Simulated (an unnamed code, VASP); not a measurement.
# One calculation of Zn, two programs

```
Zn
1.0
     2.54959    0.00000    0.00000
    -1.27480    2.20801    0.00000
     0.00000    0.00000    4.86517
Zn
2
Cartesian
  0.0000 1.4720 1.2163
  1.2748 0.7360 3.6489
```

Alike in both runs: functional LDA; k mesh 15 × 15 × 8; occupations fermi-dirac, width 0.15 eV; no spin polarisation.

The unnamed code relaxed the structure, and its values are those at the end. VASP's run is a single point on that final structure, the one shown.

|  | VASP | unnamed code |
| --- | --- | --- |
| version | VASP 6.6.1 | unnamed code |
| potentials or method | VASP PAW LDA potentials, release 64 (Zn), cutoff 520 eV | scalar-relativistic, plane waves, PAW |
| valence electrons in the cell | 24 | 24 |

VASP gave:

| Quantity | Value |
| --- | --- |
| gap on the k mesh at the Fermi level (eV) | none |
| pressure (GPa) | 1.0 |

Q: Estimate the unnamed code's values.

A: gap on the k mesh at the Fermi level (eV): none; pressure (GPa): 0.0.

LDA's correlation is that of Perdew and Zunger in VASP and of Perdew and Wang (1992) in the unnamed code. A gap of «none» marks a metal or a gap that the smearing closes.

Run times:

|  | unnamed code | VASP |
| --- | --- | --- |
| wall time | 3.5 s | not given |
| run on | 4 threads | 1 core |
| processor | Arm Neoverse V2 | Intel Xeon 6975P-C (Granite Rapids) |
| launch command | `dft run input.yaml --threads 4 --pin off --max-ram 10240MiB --backend cpu --events-out ev --progress --plain --runs-dir out` | `mpirun -np 1 vasp_std > vasp.out` |

Each time is that of a single run on a host shared with other jobs, which can slow it. The unnamed code's time covers its whole relaxation, of 4 steps. The unnamed code was a development build. These times show the scale of the cost.
